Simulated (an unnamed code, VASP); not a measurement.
## Li2Se in VASP and in the unnamed code

The input INCAR:

```
  PREC = Accurate
  ENCUT = 750
  EDIFF = 1E-7
  ISMEAR = 0
  SIGMA = 0.01
  LREAL = False
  LASPH = True
  NELM = 120
  ALGO = Normal
  ISIF = 3
  LWAVE = False
  LCHARG = False
  GGA = PS
  IBRION = 2
  NSW = 80
  EDIFFG = -0.001
  GGA_COMPAT = False
  NELMIN = 4
```

KPOINTS

```
Automatic mesh
0
Gamma
  8 8 8
```

The input POSCAR:

```
Li2Se
1.0
    0.0000000000      2.9723763108      2.9723763108
    2.9723763108      0.0000000000      2.9723763108
    2.9723763108      2.9723763108      0.0000000000
Li Se
2 1
Direct
    0.2500000000      0.2500000000      0.2500000000
    0.7500000000      0.7500000000      0.7500000000
    0.0000000000      0.0000000000      0.0000000000
```

Input for the unnamed code:

```yaml
crystal:
  lattice:
    - [0.0, 2.9723763138, 2.9723763138]
    - [2.9723763138, 0.0, 2.9723763138]
    - [2.9723763138, 2.9723763138, 0.0]
  atoms:
    - { symbol: Li, position: [0.25, 0.25, 0.25] }
    - { symbol: Li, position: [0.75, 0.75, 0.75] }
    - { symbol: Se, position: [0.0, 0.0, 0.0] }
basis:
  ecutwfc: 420
kpoints:
  mp_grid: { grid: [8, 8, 8] }
hamiltonian:
  xc: pbesol
scf:
  occupations: { method: fixed }
output:
  forces: true
  stress: true
  eigenvalues: true
relax:
  adjacent_minimum: "off"
  f_tol: 0.001
  max_steps: 60
  cell: { stress_tol: 0.01 }
```

Alike in both runs: task relaxation of cell and atoms; functional PBEsol; k mesh 8 × 8 × 8; no spin polarisation.

|  | VASP | unnamed code |
| --- | --- | --- |
| version | VASP 6.6.1 | unnamed code |
| potentials or method | VASP PAW PBE potentials, release 64 (Li_sv, Se) | scalar-relativistic, plane waves, PAW |
| plane-wave cutoff (eV) | 750 | 420 |
| occupations | gaussian, width 0.01 eV | fixed |
| valence electrons in the cell | 12 | 22 |

VASP gave:

- gap on the k mesh at the Fermi level, each at its own relaxed structure (eV): 2.81
- relaxed volume (Å³/atom): 17.51
- relaxed length of the cell vector where the two differ most in proportion (Å): 4.204

Question: Which values does the unnamed code return?

Answer: gap on the k mesh at the Fermi level, each at its own relaxed structure (eV): 2.82; relaxed volume (Å³/atom): 17.51; relaxed length of the cell vector where the two differ most in proportion (Å): 4.204.

VASP's potentials were made for PBE, not for PBEsol. VASP's potentials hold 12 valence electrons a cell and the unnamed code's 22, so a difference there can come from the potentials and not from the codes.

Run times:

- unnamed code: 1.9 s of wall time on 1 thread of an Intel Xeon 6975P-C (Granite Rapids), started by `dft run input.yaml --threads 1 --pin off --max-ram 1228MiB --backend cpu --events-out ev --progress --plain --runs-dir out`.

Each run was timed once on a shared host, so it is rough. The unnamed code's time covers its whole relaxation, of 2 steps. The unnamed code was a development build. These times show the scale of the cost.
